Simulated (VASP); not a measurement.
# Rh (P2_1/m) in VASP: single point with PBEsol

Aim: the single point of Rh with PBEsol.

Program: VASP 6.6.1. These are calculated values, not measurements. Logs are shortened: lines on timing, memory, paths and dates and some standing lists are left out, and cuts for length are marked.

### 1 The cell of the first run

It takes space group P2_1/m (No. 11, monoclinic). Conventional cell: a = 2.731 Å, b = 4.428 Å, c = 2.731 Å, α = 90.00°, β = 120.00°, γ = 90.00°. Rh (site symmetry m) has 12 Rh at 2.58 to 2.88 Å within 3.4 Å.

### 2 Single point, PBEsol (atom 1 (Rh) moved by (-0.300, +0.000) A along x and y)

Input file INCAR:

```
ALGO = Fast
EDIFF = 1E-7
ENCUT = 520
GGA = PS
ISIF = 2
ISMEAR = 0
LASPH = T
LCHARG = F
LREAL = F
LWAVE = F
NBANDS = 22
NELM = 100
PREC = Accurate
SIGMA = 0.15
```

Input file KPOINTS:

```
k-points
0
Gamma
  18 18 12
```

Input file POSCAR:

```
Rh
1.0
    2.7309790422      0.0000000000      0.0000000000
   -1.3654895211      2.3650972278      0.0000000000
    0.0000000000      0.0000000000      4.4284890000
Rh
2
Direct
    0.5568159518      0.3333333333      0.7500000000
    0.3333333333      0.6666666667      0.2500000000
```

Potentials or basis: VASP PAW PBE potentials, release 64 (Rh_pv).

Run with:

```bash
> cat potpaw_PBE.64/Rh_pv/POTCAR > POTCAR
> mpirun -np 1 vasp_std > vasp.out
```

OUTCAR:

```text
EDIFF = 1E-7
   ENCUT = 520
   GGA = PS
   ISIF = 2
   ISMEAR = 0
   LASPH = T
   LREAL = F
   NELM = 100
   PREC = Accurate

 ion  position               nearest neighbor table
   1  0.557  0.333  0.750-   2 2.58   2 2.58   2 2.73   2 2.73   2 2.88   2 2.88
   2  0.333  0.667  0.250-   1 2.58   1 2.58   1 2.73   1 2.73   1 2.88   1 2.88

  LATTYP: Found a hexagonal cell.
 ALAT       =     2.7309790422
 C/A-ratio  =     1.6215756077

  Lattice vectors:

 A1 = (   2.7309790422,   0.0000000000,   0.0000000000)
 A2 = (  -1.3654895211,   2.3650972278,   0.0000000000)
 A3 = (   0.0000000000,   0.0000000000,   4.4284890000)

Analysis of symmetry for initial positions (statically):
=====================================================================
 Subroutine PRICEL returns:
 Original cell was already a primitive cell.

 Routine SETGRP: Setting up the symmetry group for a
 hexagonal supercell.

 Subroutine GETGRP returns: Found  4 space group operations
 (whereof  1 operations were pure point group operations)
 out of a pool of 24 trial point group operations.

The static configuration has the point symmetry C_1 .
 The point group associated with its full space group is C_2h.

Analysis of symmetry for dynamics (positions and initial velocities):
=====================================================================
 Subroutine PRICEL returns:
 Original cell was already a primitive cell.

 Routine SETGRP: Setting up the symmetry group for a
 hexagonal supercell.

 Subroutine GETGRP returns: Found  4 space group operations
 (whereof  1 operations were pure point group operations)
 out of a pool of 24 trial point group operations.

The dynamic configuration has the point symmetry C_1 .
 The point group associated with its full space group is C_2h.

 Subroutine INISYM returns: Found  4 space group operations
 (whereof  1 operations are pure point group operations),
 and found     1 'primitive' translations

----------------------------------------------------------------------------------------

                                     Primitive cell

  volume of cell :      28.6037

  direct lattice vectors                    reciprocal lattice vectors
     2.730979042  0.000000000  0.000000000     0.366169049  0.211407799  0.000000000
    -1.365489521  2.365097228  0.000000000     0.000000000  0.422815599  0.000000000
     0.000000000  0.000000000  4.428489000     0.000000000  0.000000000  0.225810655

  length of vectors
     2.730979042  2.730979042  4.428489000     0.422815599  0.422815599  0.225810655

  position of ions in fractional coordinates (direct lattice)
     0.556815952  0.333333333  0.750000000
     0.333333333  0.666666667  0.250000000

  ion indices of the primitive-cell ions
   primitive index   ion index
                 1           1
                 2           2

----------------------------------------------------------------------------------------

 KPOINTS: k-points

Automatic generation of k-mesh.
 Grid dimensions read from file:
 generate k-points for:   18   18   12

 Generating k-lattice:

  Cartesian coordinates                     Fractional coordinates (reciprocal lattice)
     0.020342725  0.011744878  0.000000000     0.055555556  0.000000000  0.000000000
     0.000000000  0.023489755  0.000000000     0.000000000  0.055555556  0.000000000
     0.000000000  0.000000000  0.018817555     0.000000000  0.000000000  0.083333333

  Length of vectors
     0.023489755  0.023489755  0.018817555

  Shift w.r.t. Gamma in fractional coordinates (k-lattice)
     0.000000000  0.000000000  0.000000000

 Subroutine IBZKPT returns following result:
 ===========================================

 Found   1148 irreducible k-points:

 Following reciprocal coordinates:
            Coordinates               Weight
  0.000000  0.000000  0.000000      1.000000
  0.055556  0.000000  0.000000      2.000000
  0.000000  0.055556  0.000000      2.000000
 -0.055556  0.055556  0.000000      2.000000
  0.111111  0.000000  0.000000      2.000000
  0.000000  0.111111  0.000000      2.000000
[... 16 lines left out ...]
  0.444444 -0.000000  0.000000      2.000000
  0.000000  0.444444  0.000000      2.000000
 [... further k-points ...]
   k-points           NKPTS =   1148   k-points in BZ     NKDIM =   1148   number of bands    NBANDS=     22
   number of dos      NEDOS =    301   number of ions     NIONS =      2
   total plane-waves  NPLWV =  14400
   dimension x,y,z NGX =    20 NGY =   20 NGZ =   36
   dimension x,y,z NGXF=    40 NGYF=   40 NGZF=   72
   ions per type =               2
   NGX,Y,Z   is equivalent  to a cutoff of  12.17, 12.17, 13.51 a.u.
   NGXF,Y,Z  is equivalent  to a cutoff of  24.35, 24.35, 27.03 a.u.
 SYSTEM =  unknown system
   PREC   = accura    normal or accurate (medium, high low for compatibility)
   ISTART =      0    job   : 0-new  1-cont  2-samecut
   ICHARG =      2    charge: 1-file 2-atom 10-const
   ISPIN  =      1    spin polarized calculation?
   LNONCOLLINEAR =      F non collinear calculations
   LSORBIT =      F    spin-orbit coupling
   LASPH  =      T    aspherical Exc in radial PAW
   ENCUT  =  520.0 eV  38.22 Ry    6.18 a.u.   5.08  5.08  8.23*2*pi/ulx,y,z
   NELM   =    100;   NELMIN=  2; NELMDL= -5     # of ELM steps
   EDIFF  = 0.1E-06   stopping-criterion for ELM
   LREAL  =      F    real-space projection
   EDIFFG = 0.1E-05   stopping-criterion for IOM
   NSW    =      0    number of steps for IOM
   IBRION =     -1    ionic relax: 0-MD 1-quasi-New 2-CG
   NFREE  =      0    steps in history (QN), initial steepest desc. (CG)
   ISIF   =      2    stress and relaxation
   ISYM   =      2    0-nonsym 1-usesym 2-fastsym
   POTIM  = 0.5000    time-step for ionic-motion
   TEBEG  =    0.0;   TEEND  =   0.0 temperature during run
   PSTRESS=    0.0 pullay stress
   NELECT =      30.0000    total number of electrons
   NUPDOWN=      -1.0000    fix difference up-down
   EMIN   =  10.00;   EMAX   =-10.00  energy-range for DOS
   EFERMI =   0.00;   METHOD = LEGACY
   ISMEAR =     0;   SIGMA  =   0.15  broadening in eV -4-tet -1-fermi 0-gaus
   EFERMI_NEDOS =   21; number of points for ismear=-14 and -15
   IALGO  =     68    algorithm
   IMIX   =      4    mixing-type and parameters
     AMIX     =   0.40;   BMIX     =  1.00
     AMIX_MAG =   1.60;   BMIX_MAG =  1.00
  volume/ion in A,a.u.               =      14.30        96.51
  Fermi-wavevector in a.u.,A,eV,Ry     =   1.663314  3.143208 37.642066  2.766614
  Thomas-Fermi vector in A             =   2.750053
   LORBIT       =      0    0 simple, 1 ext, 2 COOP (PROOUT), +10 PAW based schemes
   GGA     = PS    functional components
   LHFCALC =     F    Hartree Fock is set to
   AEXX    =    0.0000 exact exchange contribution
   IVDW    =     0    specifies the selected vdW correction
   LEPSILON=     F    determine dielectric tensor
   LRPA    =     F    only Hartree local field effects (RPA)
 non-spin polarized calculation
 RMM-DIIS sequential band-by-band and
 Gauss-broadening in eV      SIGMA  =   0.15
  energy-cutoff  :      520.00
  volume of cell :       28.60
 maximum number of plane-waves:       785
   NGX = 11   NGY = 11   NGZ = 17

 number of electron      30.0000004 magnetization

 Free energy of the ion-electron system (eV)
  ---------------------------------------------------
  ext. energy  EPLUGINS =         0.00000000
  ---------------------------------------------------
  free energy    TOTEN  =       -15.99373404 eV

  energy without entropy =      -15.95014115  energy(sigma->0) =      -15.97193760

 E-fermi :  11.0969     XC(G=0): -13.9565

 val. band max:       11.0967941828   @ k =  -0.3333  -0.3889  -0.0833
 cond. band min:      11.0970679586   @ k =  -0.3333   0.4444  -0.1667
 fundamental gap:      0.0002737758
 Fermi energy:        11.0968567914

 k-point     1 :       0.0000    0.0000    0.0000
  band No.  band energies     occupation
      1     -35.9016      2.00000
      2     -35.3489      2.00000
      3     -35.2031      2.00000
      4     -35.1870      2.00000
      5     -35.1845      2.00000
      6     -35.1665      2.00000
[... 14 lines left out ...]
     21      29.0489      0.00000
     22      29.0972      0.00000

 k-point     2 :       0.0556    0.0000    0.0000
  band No.  band energies     occupation
      1     -35.8969      2.00000
      2     -35.3530      2.00000
      3     -35.2074      2.00000
      4     -35.2037      2.00000
      5     -35.1855      2.00000
      6     -35.1779      2.00000
[... 14 lines left out ...]
     21      29.0066      0.00000
     22      29.1807      0.00000

 k-point     3 :       0.0000    0.0556    0.0000
  band No.  band energies     occupation
      1     -35.8953      2.00000
      2     -35.3588      2.00000
      3     -35.2205      2.00000
      4     -35.1931      2.00000
      5     -35.1871      2.00000
      6     -35.1697      2.00000
[... 14 lines left out ...]
     21      29.1440      0.00000
     22      29.2276      0.00000

 k-point     4 :      -0.0556    0.0556    0.0000
  band No.  band energies     occupation
      1     -35.8945      2.00000
      2     -35.3612      2.00000
      3     -35.2175      2.00000
      4     -35.1923      2.00000
      5     -35.1880      2.00000
      6     -35.1712      2.00000
[... 14 lines left out ...]
     21      29.2017      0.00000
     22      29.2448      0.00000

 k-point     5 :       0.1111    0.0000    0.0000
  band No.  band energies     occupation
      1     -35.8832      2.00000
      2     -35.3651      2.00000
      3     -35.2533      2.00000
      4     -35.2203      2.00000
      5     -35.2079      2.00000
      6     -35.1883      2.00000
[... 14 lines left out ...]
     21      28.6853      0.00000
     22      29.3750      0.00000

 k-point     6 :       0.0000    0.1111    0.0000
  band No.  band energies     occupation
      1     -35.8768      2.00000
      2     -35.3890      2.00000
      3     -35.2659      2.00000
      4     -35.2148      2.00000
      5     -35.1949      2.00000
      6     -35.1775      2.00000
[... 14 lines left out ...]
     21      29.3095      0.00000
     22      29.5825      0.00000

 k-point     7 :      -0.1111    0.1111    0.0000
  band No.  band energies     occupation
      1     -35.8735      2.00000
      2     -35.3972      2.00000
      3     -35.2578      2.00000
      4     -35.2154      2.00000
      5     -35.1984      2.00000
      6     -35.1770      2.00000
[... 324 lines left out ...]
      6     -35.2230      2.00000
[... 14 lines left out ...]
     21      25.0444      0.00000
     22      26.8812      0.00000

 k-point    21 :       0.0000    0.3889    0.0000
  band No.  band energies     occupation
      1     -35.7155      2.00000
      2     -35.6773      2.00000
      3     -35.6331      2.00000
      4     -35.3570      2.00000
      5     -35.3002      2.00000
      6     -35.2506      2.00000
[... 14 lines left out ...]
     21      25.5290      0.00000
     22      26.3355      0.00000

 k-point    22 :      -0.3889    0.3889    0.0000
  band No.  band energies     occupation
      1     -35.7260      2.00000
      2     -35.6432      2.00000
      3     -35.6223      2.00000
      4     -35.3565      2.00000
      5     -35.3538      2.00000
      6     -35.2353      2.00000
[... 14 lines left out ...]
     21      25.0208      0.00000
     22      25.5728      0.00000

 k-point    23 :       0.4444   -0.0000    0.0000
  band No.  band energies     occupation
      1     -35.7352      2.00000
      2     -35.7031      2.00000
      3     -35.5820      2.00000
      4     -35.4689      2.00000
      5     -35.2995      2.00000
      6     -35.2285      2.00000
[... 14 lines left out ...]
     21      24.4103      0.00000
     22      26.4422      0.00000

 k-point    24 :       0.0000    0.4444    0.0000
  band No.  band energies     occupation
      1     -35.7556      2.00000
      2     -35.6725      2.00000
      3     -35.6458      2.00000
      4     -35.3700      2.00000
      5     -35.3210      2.00000
      6     -35.2592      2.00000
[... 14 lines left out ...]
     21      24.9228      0.00000
     22      25.5751      0.00000

 [... further k-points ...]

------------------------ aborting loop because EDIFF is reached ----------------------------------------

  FORCE on cell =-STRESS in cart. coord.  units (eV):
  Direction    XX          YY          ZZ          XY          YZ          ZX
  --------------------------------------------------------------------------------------
  -------------------------------------------------------------------------------------
  Total       -2.0583157     -2.4141350     -1.5011077     -0.3729603      0.0000000      0.0000000
  in kB     -115.2921196   -135.2225745    -84.0813130    -20.8905699      0.0000000      0.0000000
  external PRESSURE =    -111.5320023 kB  Pullay stress =       0.0000000 kB

 VOLUME and BASIS-vectors are now :
 -----------------------------------------------------------------------------
  energy-cutoff  :      520.00
  volume of cell :       28.60
      direct lattice vectors                 reciprocal lattice vectors
     2.730979042  0.000000000  0.000000000     0.366169049  0.211407799  0.000000000
    -1.365489521  2.365097228  0.000000000     0.000000000  0.422815599  0.000000000
     0.000000000  0.000000000  4.428489000     0.000000000  0.000000000  0.225810655

 POSITION                                       TOTAL-FORCE (eV/Angst)
 -----------------------------------------------------------------------------------
      1.06549      0.78837      3.32137         0.928680     -0.148478     -0.000000
     -0.00000      1.57673      1.10712        -0.928680      0.148478      0.000000
 -----------------------------------------------------------------------------------
    total drift:                               -0.000000     -0.000002      0.000000

  FREE ENERGIE OF THE ION-ELECTRON SYSTEM (eV)
  ---------------------------------------------------
  free  energy   TOTEN  =       -15.9937340404 eV

  energy  without entropy=      -15.9501411517  energy(sigma->0) =      -15.97193760
```

It took 7 min on 1 thread of AMD EPYC 9R45 (Zen 5), shared host; peak memory 0.57 GiB.

Results:

* Free energy: -15.9937 eV
* Pressure: -11.2 GPa
* Largest force: 0.940 eV/Å
* Band gap on the k mesh: zero (bands 15 and 16 overlap by 2.42 eV)

Forces on the atoms (eV/Å):
```
Rh   0.929 -0.148  0.000
Rh  -0.929  0.148  0.000
```

Levels at points of the mesh, in eV from the Fermi level:
| k point | band 12 | band 13 | band 14 | band 15 | band 16 | band 17 | band 18 | band 19 |
| --- | --- | --- | --- | --- | --- | --- | --- | --- |
| (0.00, 0.00, 0.00) | -2.39 | -2.30 | -2.02 | -0.92 | -0.57 | 0.71 | 0.72 | 8.27 |
| (0.50, 0.00, 0.00) | -1.62 | -1.32 | 0.57 | 0.63 | 0.65 | 2.19 | 5.66 | 8.95 |
| (0.00, 0.50, 0.00) | -2.42 | -2.03 | 0.13 | 0.51 | 0.71 | 2.92 | 4.94 | 10.00 |
| (0.50, 0.50, 0.00) | -2.69 | -2.14 | 0.37 | 0.42 | 0.85 | 3.68 | 4.19 | 11.25 |
| (0.00, 0.00, 0.50) | -2.95 | -2.70 | -2.70 | -0.62 | -0.62 | -0.24 | -0.24 | 14.66 |
| (0.50, 0.00, 0.50) | -1.70 | -0.82 | -0.82 | 0.65 | 0.65 | 3.49 | 3.49 | 8.14 |
| (0.00, 0.50, 0.50) | -1.37 | -0.04 | -0.04 | 0.64 | 0.64 | 2.63 | 2.63 | 8.95 |
| (0.50, 0.50, 0.50) | -1.38 | 0.53 | 0.53 | 0.67 | 0.67 | 1.86 | 1.86 | 9.52 |

Caveat: the cell differs from its parent crystal (atom 1 (Rh) moved by (-0.300, +0.000) A along x and y); the stress differs along the axes, from -14 to -8 GPa; the PAW data sets were made with another functional, which shifts forces and pressure a little.
